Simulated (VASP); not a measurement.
Wanted: the native input for a VASP 6.6.1 run.

```
Task                   : single point
Functional             : PBE
Potentials or basis    : VASP PAW PBE potentials, release 64 (Al, O)
Cutoff                 : 600 eV
k mesh                 : 6 × 6 × 6
Occupations            : fermi-dirac, width 0.02 eV
Spin                   : no spin polarisation
Dipole correction      : no
Further INCAR settings : ALGO = Normal; EDIFF = 1e-06; NBANDS = 35
```

The structure of Al2O3 lies in POSCAR:

```
Al2O3
1.0
    2.3802500000      1.3742379782      4.3318666667
   -2.3802500000      1.3742379782      4.3318666667
    0.0000000000     -2.7484759565      4.3318666667
Al O
4 6
Direct
    0.8521600000      0.8521600000      0.8521600000
    0.6478400000      0.6478400000      0.6478400000
    0.1478400000      0.1478400000      0.1478400000
    0.3521600000      0.3521600000      0.3521600000
    0.0566800000      0.7500000000      0.4433200000
    0.7500000000      0.4433200000      0.0566800000
    0.4433200000      0.0566800000      0.7500000000
    0.9433200000      0.2500000000      0.5566800000
    0.2500000000      0.5566800000      0.9433200000
    0.5566800000      0.9433200000      0.2500000000
```

The input as run:

INCAR

```
ALGO = Normal
EDIFF = 1E-6
ENCUT = 600
GGA = PE
GGA_COMPAT = False
ISIF = 2
ISMEAR = -1
LASPH = True
LCHARG = False
LREAL = False
LWAVE = False
NBANDS = 35
NELM = 120
PREC = Accurate
SIGMA = 0.02
```

KPOINTS

```
k-points
0
Gamma
  6 6 6
```

Potentials or basis: VASP PAW PBE potentials, release 64 (Al, O).

The run is started by

```bash
$ cat potpaw_PBE.64/Al/POTCAR potpaw_PBE.64/O/POTCAR > POTCAR
$ mpirun -np 1 vasp_std > vasp.out
```

Results of the run:

* Pressure: 6.9 GPa
* Largest force: 0.028 eV/Å
* Band gap on the k mesh: 6.22 eV

Caveat: the cell stands under pressure.

It took 2.4 min on 1 thread of Intel(R) Xeon(R) Processor (Emerald Rapids) (shared host), peak memory 0.29 GiB.
